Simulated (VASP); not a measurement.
A run of VASP 6.6.1:

Contents of INCAR:

```
SYSTEM = Li2IF
ALGO = Normal
EDIFF = 1E-6
ENCUT = 520
GGA = PE
ISIF = 2
ISMEAR = 0
LASPH = .True.
LCHARG = .False.
LREAL = .False.
LWAVE = .False.
NBANDS = 18
NELM = 60
PREC = Accurate
SIGMA = 0.01
```

Contents of KPOINTS:

```
k-points
0
Gamma
  6 6 6
  0 0 0
```

File POSCAR:

```
Li2IF
1.0
    1.8666979421      1.0777385593      5.7648276277
   -1.8666979421      1.0777385593      5.7648276277
    0.0000000000     -2.1554771187      5.7648276277
F I Li
1 1 2
Direct
    1.0000000000      0.0000000000      0.0000000000
    0.5000000000      0.5000000000      0.5000000000
    0.2712904828      0.2712904828      0.2712904828
    0.7287095172      0.7287095172      0.7287095172
```

Potentials or basis: VASP PAW PBE potentials, release 64 (F, I, Li_sv).

The run is started by

```sh
$ cat potpaw_PBE.64/F/POTCAR potpaw_PBE.64/I/POTCAR potpaw_PBE.64/Li_sv/POTCAR > POTCAR
$ mpirun -np 1 vasp_std > vasp.out
```

Hardware: 1 thread of AMD EPYC 7R43 64-Core Processor (Zen 3), with other jobs on the host.

Estimate the wall time of this run.

Wall time 2.7 min on 1 thread of AMD EPYC 7R43 64-Core Processor (Zen 3), with other jobs on the host, peak memory 0.28 GiB. Counts: scf iterations 13, k points 32.
